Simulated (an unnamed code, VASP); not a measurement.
# One calculation of Hf, two programs

```
CELL_PARAMETERS angstrom
-3.88093 3.88093 1.58680
3.88093 -3.88093 1.58680
3.88093 3.88093 -1.58680
ATOMIC_POSITIONS crystal
Hf 0.50000 0.22883 0.72883
Hf 0.50000 0.77117 0.27117
Hf 0.77117 0.50000 0.27117
Hf 0.22883 0.50000 0.72883
```

Alike in both runs: functional PBE; k mesh 16 × 16 × 16; occupations gaussian, width 0.1 eV; no spin polarisation.

The unnamed code relaxed the structure, and its values are those at the end. VASP's run is a single point on that final structure, the one shown.

|  | VASP | unnamed code |
| --- | --- | --- |
| version | VASP 6.6.1 | unnamed code |
| potentials or method | VASP PAW PBE potentials, release 64 (Hf_pv) | scalar-relativistic, plane waves, PAW |
| plane-wave cutoff (eV) | 520 | 420 |
| valence electrons in the cell | 40 | 104 |

|  | VASP | unnamed code | unnamed code less VASP |
| --- | --- | --- | --- |
| gap on the k mesh at the Fermi level (eV) | none | none | - |
| pressure (GPa) | -0.3 | 0.0 | +0.35 |
| rms of the force components (eV/Å) | 0.017 | 0.000 | -0.0165 |

A gap of «none» marks a metal or a gap that the smearing closes. The functional is the same, so the differences come from potentials, cutoffs and numerics. VASP's potentials hold 40 valence electrons a cell and the unnamed code's 104, so a difference there can come from the potentials and not from the codes.

Neither program's run includes spin-orbit coupling.

Time and hardware:

|  | unnamed code | VASP |
| --- | --- | --- |
| wall time | 228 s | not given |
| run on | 1 thread | 1 core |
| processor | Intel Xeon 6975P-C (Granite Rapids) | Intel Xeon 8259CL |
| launch command | `dft run input.yaml --threads 1 --pin off --max-ram 2560MiB --backend cpu --events-out ev --progress --plain --runs-dir out` | `mpirun -np 1 vasp_std > vasp.out` |

Each run was timed once on a shared host, so it is rough. The unnamed code's time covers its whole relaxation, of 4 steps. The unnamed code was a development build. These times show the scale of the cost.
